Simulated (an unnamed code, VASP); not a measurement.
Two plane-wave programs on C

```
C
1.0
     2.48962    0.00000    0.00000
    -1.24481    2.15608    0.00000
     0.00000    0.00000    8.21427
C
8
Direct
  0.96566 0.00000 0.09294
  0.03434 0.00000 0.59294
  0.03434 0.00000 0.40706
  0.96566 0.00000 0.90706
  0.30488 0.66667 0.15554
  0.69512 0.33333 0.65554
  0.36179 0.66667 0.34446
  0.63821 0.33333 0.84446
```

Change from the starting cell: mode 4 frozen in at -0.086 Å and mode 5 at +0.000 Å (largest displacements).

Alike in both runs: task single point; functional LDA; k mesh 12 × 12 × 4; occupations gaussian, width 0.05 eV; no spin polarisation.

|  | VASP | unnamed code |
| --- | --- | --- |
| version | VASP 6.6.1 | unnamed code |
| potentials or method | VASP PAW LDA potentials, release 64 (C), cutoff 520 eV | scalar-relativistic, plane waves, PAW |
| valence electrons in the cell | 32 | 32 |

```tsv
	VASP	unnamed code	unnamed code less VASP
gap on the k mesh at the Fermi level (eV)	4.59	4.61	+0.012
least direct gap on the mesh (eV)	5.34	5.34	+0.002
pressure (GPa)	1.7	0.0	-1.70
traceless stress, the component that is largest in VASP (GPa)	-0.58	-0.60	-0.016
rms of the force components (eV/Å)	0.311	0.312	+0.0009
```

LDA's correlation is that of Perdew and Zunger in VASP and of Perdew and Wang (1992) in the unnamed code. Atom by atom the forces differ by 0.005 eV/Å (rms over components).

Cost of the runs:

|  | VASP | unnamed code |
| --- | --- | --- |
| wall time | not given | 26 s |
| run on | 1 core | 2 threads |
| processor | Intel Xeon Platinum 8259CL (Skylake/Cascade Lake) | Arm Neoverse N1 |
| launch command | `mpirun -np 1 vasp_std > vasp.out` | `dft run input.yaml --threads 2 --pin off --max-ram 4096MiB --backend cpu --events-out ev --progress --plain --runs-dir out` |

Each run was timed once on a host shared with other jobs, which can slow it. A run may also have computed things that aren't shown. The unnamed code was a development build. These times show the scale of the cost.
